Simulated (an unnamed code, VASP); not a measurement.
# Sb: VASP beside the unnamed code

```
CELL_PARAMETERS angstrom
2.12509 1.22692 3.70721
-2.12509 1.22692 3.70721
0.00000 -2.45384 3.70721
ATOMIC_POSITIONS crystal
Sb 0.76651 0.76651 0.76651
Sb 0.23349 0.23349 0.23349
```

Alike in both runs: task single point; functional BHLYP; k mesh 4 × 4 × 4; occupations fermi-dirac, width 0.05 eV; no spin polarisation.

|  | VASP | unnamed code |
| --- | --- | --- |
| version | VASP 6.6.1 | unnamed code |
| potentials or method | VASP PAW PBE potentials, release 64 (Sb) | unnamed-code PAW |
| plane-wave cutoff (eV) | 520 | 420 |
| valence electrons in the cell | 10 | 30 |

The unnamed code gave:

* gap on the k mesh at the Fermi level (eV): 1.37
* least direct gap on the mesh (eV): 1.41
* pressure (GPa): 6.0
* traceless stress, the component that is largest in VASP (GPa): -0.22
* rms of the force components (eV/Å): 0.359

Q: Which values does VASP return?

A: gap on the k mesh at the Fermi level (eV): 1.54; least direct gap on the mesh (eV): 1.54; pressure (GPa): 1.9; traceless stress, the component that is largest in VASP (GPa): 0.21; rms of the force components (eV/Å): 0.573.

VASP's potentials were made for PBE, not for BHLYP. Atom by atom the forces differ by 0.214 eV/Å (rms over components). VASP's potentials hold 10 valence electrons a cell and the unnamed code's 30, so a difference there can come from the potentials and not from the codes.

The k mesh is coarse, so the values compare programs but aren't converged. Spin-orbit coupling is off throughout.

Cost of the runs:

|  | VASP | unnamed code |
| --- | --- | --- |
| wall time | not given | 21 s |
| run on | 1 core | 2 threads |
| processor | AMD EPYC 9R45 (Zen 5) | AMD EPYC 7B13 (Zen 3) |
| launch command | `mpirun -np 1 vasp_std > vasp.out` | `dft run input.yaml --threads 2 --pin off --max-ram 5632MiB --backend cpu --events-out ev --progress --plain --runs-dir out` |

Each time is that of a single run on a host shared with other jobs, which can slow it. A run may also have computed things that aren't shown. The unnamed code was a development build. These times show the scale of the cost.
